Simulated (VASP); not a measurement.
Set up this calculation in VASP 6.6.1, as the native input.

- Task: single point
- Functional: PBE
- Dispersion: D3(BJ)
- Potentials or basis: VASP PAW PBE potentials, release 64 (Sb)
- Cutoff: 520 eV
- k mesh: 9 × 9 × 1
- Occupations: gaussian, width 0.05 eV
- Spin: no spin polarisation
- Dipole correction: yes
- Further INCAR settings: ALGO = Normal; EDIFF = 1e-07; NBANDS = 18

The structure of Sb lies in POSCAR:

```
Sb
1.0
    4.0686848921      0.0000000000      0.0000000000
   -2.0343424461      3.5235844766      0.0000000000
    0.0000000000      0.0000000000     20.8000277116
Sb
4
Direct
    0.3333333333      0.6666666667      0.2958984407
    0.6666666667      0.3333333333      0.2163458656
    0.3333333333      1.6666666667      0.5190859644
    0.6666666667      1.3333333333      0.4395381766
```

These files were run (other wordings do the same):

INCAR

```
SYSTEM = Sb
  ALGO = Normal
  DIPOL = 0.5 0.5 0.368
  EDIFF = 1E-7
  ENCUT = 520
  GGA = PE
  IDIPOL = 3
  ISIF = 2
  ISMEAR = 0
  IVDW = 12
  LASPH = .TRUE.
  LCHARG = .FALSE.
  LDIPOL = .TRUE.
  LREAL = .FALSE.
  LWAVE = .FALSE.
  NBANDS = 18
  NELM = 100
  PREC = Accurate
  SIGMA = 0.05
```

KPOINTS

```
k-points
0
G
  9 9 1
  0 0 0
```

Potentials or basis: VASP PAW PBE potentials, release 64 (Sb).

Command:

```console
$ cat potpaw_PBE.64/Sb/POTCAR > POTCAR
$ mpirun -np 1 vasp_std > vasp.out
```

It gave:

```yaml
Largest_force: 0.085 eV/Å
Band_gap_on_the_k_mesh: 0.22 eV, indirect (least direct gap 1.32 eV)
Dispersion_energy_per_atom: -0.324 eV
```

Caveat: spin-orbit coupling is left out, which moves the levels of the heavy elements.

Run time: 76 s on 1 thread of Intel(R) Xeon(R) Platinum 8559C (Emerald Rapids), with other jobs on the host, peak memory 0.36 GiB.
